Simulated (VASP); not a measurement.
# Zr3S2 (I4/mmm) in VASP: a series of runs, part 2 of 2

VASP 6.6.1.

**3. Single point, PBE, collinear spin**

This run uses another cell than the first one, of 19.51 Å³/atom.

INCAR

```
  ALGO = Normal
  EDIFF = 1E-6
  ENCUT = 520
  GGA = PE
  ISIF = 2
  ISMEAR = 0
  ISPIN = 2
  LASPH = True
  LCHARG = False
  LMAXMIX = 4
  LORBIT = 11
  LREAL = False
  LWAVE = False
  MAGMOM = 1 1 1 0 0
  NBANDS = 36
  NELM = 150
  PREC = Accurate
  SIGMA = 0.1
```

KPOINTS

```
k-points
0
Gamma
  6 6 6
```

POSCAR

```
Zr3S2
1.0
   -1.7875145863      1.7875145863      7.6341037386
    1.7875145863     -1.7875145863      7.6341037386
    1.7875145863      1.7875145863     -7.6341037386
Zr S
3 2
Direct
    0.6275244461      0.6275244461      0.0000000000
    0.3724755539      0.3724755539      0.0000000000
    0.0000000000      0.0000000000      0.0000000000
    0.1757547379      0.1757547379      0.0000000000
    0.8242452621      0.8242452621      0.0000000000
```

Potentials or basis: VASP PAW PBE potentials, release 64 (Zr_sv, S).

Command:

```bash
$ cat potpaw_PBE.64/Zr_sv/POTCAR potpaw_PBE.64/S/POTCAR > POTCAR
$ mpirun -np 1 vasp_std > vasp.out
```

OUTCAR:

```text
EDIFF = 1E-6
   ENCUT = 520
   GGA = PE
   ISIF = 2
   ISMEAR = 0
   ISPIN = 2
   LASPH = True
   LORBIT = 11
   LREAL = False
   NELM = 150
   PREC = Accurate

 ion  position               nearest neighbor table
   1  0.628  0.628  0.000-   4 2.63   4 2.63   4 2.63   4 2.63   5 3.00   3 3.19   3 3.19   3 3.19
                             3 3.19   2 3.89
   2  0.372  0.372  0.000-   5 2.63   5 2.63   5 2.63   5 2.63   4 3.00   3 3.19   3 3.19   3 3.19
                             3 3.19   1 3.89
   3  0.000  0.000  0.000-   4 2.68   5 2.68   1 3.19   2 3.19   1 3.19   1 3.19   1 3.19   2 3.19
                             2 3.19   2 3.19
   4  0.176  0.176  0.000-   1 2.63   1 2.63   1 2.63   1 2.63   3 2.68   2 3.00
   5  0.824  0.824  0.000-   2 2.63   2 2.63   2 2.63   2 2.63   3 2.68   1 3.00

  LATTYP: Found a body centered tetragonal cell.
 ALAT       =     3.5750291726
 C/A-ratio  =     4.2707924160

[... 2092 lines left out ...]
  Direction    XX          YY          ZZ          XY          YZ          ZX
  --------------------------------------------------------------------------------------
  -------------------------------------------------------------------------------------
  Total       -0.2458729     -0.2458729     -0.0220831      0.0000000      0.0000000      0.0000000
  in kB       -4.0374211     -4.0374211     -0.3626206      0.0000000      0.0000000      0.0000000
  external PRESSURE =      -2.8124876 kB  Pullay stress =       0.0000000 kB

 VOLUME and BASIS-vectors are now :
 -----------------------------------------------------------------------------
  energy-cutoff  :      520.00
  volume of cell :       97.57
      direct lattice vectors                 reciprocal lattice vectors
    -1.787514586  1.787514586  7.634103739     0.000000000  0.279717997  0.065495573
     1.787514586 -1.787514586  7.634103739     0.279717997  0.000000000  0.065495573
     1.787514586  1.787514586 -7.634103739     0.279717997  0.279717997  0.000000000

 POSITION                                       TOTAL-FORCE (eV/Angst)
 -----------------------------------------------------------------------------------
      0.00000      0.00000      9.58117         0.000000      0.000000     -0.040239
      0.00000      0.00000      5.68703        -0.000000     -0.000000      0.040239
      0.00000      0.00000      0.00000        -0.000000     -0.000000      0.000000
      0.00000      0.00000      2.68346        -0.000000     -0.000000      0.007768
      0.00000      0.00000     12.58475        -0.000000     -0.000000     -0.007768
 -----------------------------------------------------------------------------------
    total drift:                                0.000000      0.000000     -0.000000

  FREE ENERGIE OF THE ION-ELECTRON SYSTEM (eV)
  ---------------------------------------------------
  free  energy   TOTEN  =       -40.0400791814 eV

  energy  without entropy=      -40.0308631472  energy(sigma->0) =      -40.03547116

 total charge

# of ion       s       p       d       tot
------------------------------------------
    1        2.156   5.975   1.646   9.777
    2        2.156   5.975   1.646   9.777
    3        2.190   5.986   1.594   9.770
    4        1.322   2.450   0.000   3.771
    5        1.322   2.450   0.000   3.771
--------------------------------------------------
tot          9.146  22.835   4.886  36.867

 magnetization (x)

# of ion       s       p       d       tot
------------------------------------------
    1       -0.000  -0.000   0.000   0.000
    2       -0.000  -0.000   0.000   0.000
    3        0.000  -0.000   0.000   0.000
    4       -0.000  -0.000   0.000  -0.000
    5       -0.000  -0.000   0.000  -0.000
--------------------------------------------------
tot          0.000  -0.000   0.000   0.000
```

OSZICAR:

```text
N       E                     dE             d eps       ncg     rms          rms(c)
DAV:   1     0.427351391510E+03    0.42735E+03   -0.24398E+04  4320   0.129E+03
DAV:   2    -0.835523419421E+01   -0.43571E+03   -0.41707E+03  4948   0.368E+02
DAV:   3    -0.399410413773E+02   -0.31586E+02   -0.30944E+02  6752   0.791E+01
DAV:   4    -0.420896647097E+02   -0.21486E+01   -0.21366E+01  6280   0.176E+01
DAV:   5    -0.421546686081E+02   -0.65004E-01   -0.64983E-01  6052   0.308E+00    0.240E+01
DAV:   6    -0.401166340466E+02    0.20380E+01   -0.55580E+00  5148   0.134E+01    0.103E+01
DAV:   7    -0.400813890543E+02    0.35245E-01   -0.13898E+00  6008   0.624E+00    0.638E+00
DAV:   8    -0.400376993755E+02    0.43690E-01   -0.21504E-01  5620   0.255E+00    0.248E+00
DAV:   9    -0.400389265062E+02   -0.12271E-02   -0.30921E-02  5720   0.906E-01    0.936E-01
DAV:  10    -0.400399621511E+02   -0.10356E-02   -0.70243E-03  5684   0.543E-01    0.250E-01
DAV:  11    -0.400400232980E+02   -0.61147E-04   -0.15564E-03  5904   0.249E-01    0.115E-01
DAV:  12    -0.400400504079E+02   -0.27110E-04   -0.12048E-04  5780   0.727E-02    0.526E-02
DAV:  13    -0.400400742449E+02   -0.23837E-04   -0.37430E-05  5552   0.362E-02    0.210E-02
DAV:  14    -0.400400784661E+02   -0.42212E-05   -0.70608E-06  5224   0.163E-02    0.641E-03
DAV:  15    -0.400400791814E+02   -0.71530E-06   -0.67077E-07  2844   0.528E-03
   1 F= -.40040079E+02 E0= -.40035471E+02  d E =-.921603E-02  mag=     0.0002
```

It took 21 min on 1 thread of Oxide Virtual Turin-like, shared host; peak memory 0.65 GiB.

Results:

| Item | Value |
| --- | --- |
| Free energy | -40.0401 eV |
| Pressure | -0.3 GPa |
| Largest force | 0.040 eV/Å |
| Band gap on the k mesh | zero (filled and empty bands overlap) |
| Net moment | 0.00 μB per cell |
| Valence electrons inside the program's atomic spheres | Zr 9.78, 9.77 (each value once); S 3.77 |

Forces in eV/Å, atoms in the order of the input:
```
Zr   0.000  0.000 -0.040
Zr   0.000  0.000  0.040
Zr   0.000  0.000  0.000
S    0.000  0.000  0.008
S    0.000  0.000 -0.008
```

Levels at points of the mesh, in eV from the Fermi level:
Spin up:
```csv
k point,band 20,band 21,band 22,band 23,band 24,band 25,band 26,band 27
"(0.00, 0.00, 0.00)",-2.79,-2.79,-2.52,-2.07,0.32,0.32,0.66,1.00
"(0.50, 0.00, 0.00)",-4.24,-1.85,-0.47,-0.16,-0.01,0.72,1.27,1.50
"(0.50, 0.50, 0.00)",-4.36,-1.76,-1.68,-1.41,-0.50,-0.36,2.53,2.64
"(0.50, 0.50, 0.50)",-2.88,-2.80,-2.70,-1.76,0.53,0.53,0.75,0.76
```
Spin down:
| k point | band 20 | band 21 | band 22 | band 23 | band 24 | band 25 | band 26 | band 27 |
| --- | --- | --- | --- | --- | --- | --- | --- | --- |
| (0.00, 0.00, 0.00) | -2.79 | -2.79 | -2.52 | -2.07 | 0.32 | 0.32 | 0.66 | 1.00 |
| (0.50, 0.00, 0.00) | -4.24 | -1.85 | -0.47 | -0.16 | -0.01 | 0.72 | 1.27 | 1.50 |
| (0.50, 0.50, 0.00) | -4.36 | -1.76 | -1.68 | -1.41 | -0.50 | -0.36 | 2.53 | 2.64 |
| (0.50, 0.50, 0.50) | -2.88 | -2.80 | -2.70 | -1.76 | 0.53 | 0.53 | 0.75 | 0.76 |
